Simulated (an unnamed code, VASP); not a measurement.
One calculation of HfS2, two programs

The input POSCAR:

```
HfS2
1.0
    3.6302934612      0.0000000000      0.0000000000
   -1.8151467306      3.1439263606      0.0000000000
    0.0000000000      0.0000000000      5.8783536162
Hf S
1 2
Direct
    0.0000000000      0.0000000000      0.0000000000
    0.3333333333      0.6666666667      0.2446282338
    0.6666666667      0.3333333333      0.7553717662
```

The input INCAR.step1:

```
PREC     = Accurate       # precision mode
ENCUT    = 440            # plane-wave cutoff, eV
EDIFF    = 1E-5           # SCF threshold, eV
ISMEAR   = 0              # smearing method
SIGMA    = 0.01           # smearing width, eV
LREAL    = False          # projectors in reciprocal space
LASPH    = True           # aspherical terms in the spheres
NELM     = 120            # most SCF steps
ALGO     = Normal         # electronic algorithm
ISIF     = 2              # what is computed and relaxed
LWAVE    = True           # write WAVECAR
GGA      = PE             # functional
NBANDS   = 18             # bands
GGA_COMPAT= False
```

INCAR.step2

```
PREC     = Accurate       # precision mode
ENCUT    = 440            # plane-wave cutoff, eV
EDIFF    = 1E-6           # SCF threshold, eV
ISMEAR   = 0              # smearing method
SIGMA    = 0.01           # smearing width, eV
LREAL    = False          # projectors in reciprocal space
LASPH    = True           # aspherical terms in the spheres
NELM     = 120            # most SCF steps
ALGO     = Normal         # electronic algorithm
ISIF     = 2              # what is computed and relaxed
LWAVE    = False          # write WAVECAR
LCHARG   = True           # write CHGCAR
METAGGA  = R2SCAN         # meta-GGA
LHFCALC  = True           # exact exchange
AEXX     = 0.1            # exact-exchange fraction
LMIXTAU  = True         
PRECFOCK = Normal       
LELF     = True           # ELF
LVHAR    = True         
ISTART   = 1            
NBANDS   = 18             # bands
GGA_COMPAT= False
```

Contents of KPOINTS:

```
Automatic mesh
0
Gamma
  6 6 4
```

Input for the unnamed code:

```yaml
crystal:
  lattice:
    - [3.6302934612, 0.0, 0.0]
    - [-1.8151467306, 3.1439263606, 0.0]
    - [0.0, 0.0, 5.8783536162]
  atoms:
    - { symbol: Hf, position: [0.0, 0.0, 0.0] }
    - { symbol: S, position: [0.3333333333, 0.6666666667, 0.2446282338] }
    - { symbol: S, position: [0.6666666667, 0.3333333333, 0.7553717662] }
kpoints:
  mp_grid: { grid: [6, 6, 4] }
  band_path:
    path:
      - [0.0, 0.0, 0.0]
      - [0.5, 0.0, 0.0]
      - [0.3333333333, 0.3333333333, 0.0]
      - [0.0, 0.0, 0.5]
      - [0.5, 0.0, 0.5]
      - [0.3333333333, 0.3333333333, 0.5]
      - [-0.083333, 0.002604, 0.002604]
      - [0.0, 0.5, 0.5]
      - [0.0, 0.25, 0.25]
    npoints: 1
hamiltonian:
  xc: r2scanh
scf:
  occupations: { method: fixed }
  n_extra_bands: 4
output:
  forces: true
  stress: true
  eigenvalues: true
```

Alike in both runs: task single point; functional r2SCANh; k mesh 6 × 6 × 4; no spin polarisation.

|  | VASP | unnamed code |
| --- | --- | --- |
| version | VASP 6.6.1 | unnamed code |
| potentials or method | VASP PAW PBE potentials, release 64 (Hf_pv, S) | plane waves, PAW |
| plane-wave cutoff (eV) | 440 | 500 |
| occupations | gaussian, width 0.01 eV | fixed |
| valence electrons in the cell | 22 | 38 |

```tsv
	VASP	unnamed code	unnamed code less VASP
gap on the k mesh at the Fermi level (eV)	1.93	1.91	-0.015
pressure (GPa)	-0.2	0.9	+1.07
traceless stress, the component that is largest in VASP (GPa)	0.00	-0.18	-0.184
rms of the force components (eV/Å)	0.091	0.037	-0.0541
```

VASP's potentials were made for PBE, not for r2SCANh. Atom by atom the forces differ by 0.054 eV/Å (rms over components). VASP's potentials hold 22 valence electrons a cell and the unnamed code's 38, so a difference there can come from the potentials and not from the codes. The unnamed code's warnings: stress exchange threshold loose, stress scf threshold loose.

Spin-orbit coupling is off throughout.

Time and hardware:

|  | unnamed code | VASP |
| --- | --- | --- |
| wall time | 56 s | not given |
| run on | 4 threads | 1 core |
| processor | Intel Xeon Platinum 8488C (Sapphire Rapids) | virtual AMD Turin |
| launch command | `dft run input.yaml --threads 4 --pin off --max-ram 7372MiB --backend cpu --events-out ev --progress --plain --runs-dir out` | `mpirun -np 1 vasp_std > vasp.out` |

Each run was timed once on a host shared with other jobs, which can slow it. A run may also have computed things that aren't shown. The unnamed code was a development build.
